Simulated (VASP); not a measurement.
Set up this calculation in VASP 6.6.1, as the native input.

```yaml
Task: single point
Functional: PBE
Dispersion: D3(BJ)
Potentials_or_basis: VASP PAW PBE potentials, release 64 (W_sv, C, Si)
Cutoff: 520 eV
k_mesh: 4 × 4 × 1
Occupations: fermi-dirac, width 0.1 eV
Spin: no spin polarisation
Dipole_correction: no
Further_INCAR_settings: LREAL = Auto; ALGO = Normal; EDIFF = 1e-06; NBANDS = 88
```

The structure of SiW8C8 lies in POSCAR:

```
SiW8C8
1.0
    5.6981000000      0.0000000000      0.0000000000
   -2.8490500000      4.9346990000      0.0000000000
    0.0000000000      0.0000000000     15.1955600000
W C Si
8 8 1
Direct
    0.0000000000      0.0000000000      0.0658086968
    0.0000091094     -0.0000081059      0.2463638721
    0.0000000507      0.5000001013      0.0658086968
   -0.0016774419      0.4991512147      0.2574298677
    0.5000000000      0.0000000000      0.0658086968
    0.5008576430      0.0016843986      0.2574262482
    0.5000000507      0.5000001013      0.0658086968
    0.5008581202      0.4991522279      0.2574301967
    0.3368269631      0.1684153380      0.1536854186
    0.3155194357      0.1577435625      0.3389397298
    0.3333383584      0.6666753129      0.1556598112
    0.3333364037      0.6666461318      0.3322962102
    0.8315874431      0.1684145274      0.1536856161
    0.8422590361      0.1577407254      0.3389395981
    0.8315882083      0.6631764166      0.1536827863
    0.8422610867      0.6844905839      0.3389409143
    0.0000160497     -0.0000040529      0.4089042457
```

These files were run (other wordings do the same):

INCAR

```
SYSTEM = SiW8C8
ALGO = Normal
EDIFF = 1E-6
ENCUT = 520
GGA = PE
ISIF = 2
ISMEAR = -1
IVDW = 12
LASPH = .TRUE.
LCHARG = .TRUE.
LELF = .TRUE.
LREAL = Auto
LVHAR = .TRUE.
LWAVE = .FALSE.
NBANDS = 88
NELM = 100
PREC = Accurate
SIGMA = 0.1
```

KPOINTS

```
k-points
0
G
  4 4 1
  0 0 0
```

Potentials or basis: VASP PAW PBE potentials, release 64 (W_sv, C, Si).

Run with:

```console
$ cat potpaw_PBE.64/W_sv/POTCAR potpaw_PBE.64/C/POTCAR potpaw_PBE.64/Si/POTCAR > POTCAR
$ mpirun -np 1 vasp_std > vasp.out
```

It gave:

* Largest force: 1.002 eV/Å
* Band gap on the k mesh: zero (bands 74 and 75 overlap by 0.81 eV)
* Dispersion energy per atom: -0.303 eV

Caveat: there is no dipole correction, which matters where the two faces differ; spin-orbit coupling is left out, which moves the levels of the heavy elements.

Wall time 21 min on 1 thread of Intel(R) Xeon(R) Platinum 8488C (Sapphire Rapids), on a shared host, peak memory 0.6 GiB.
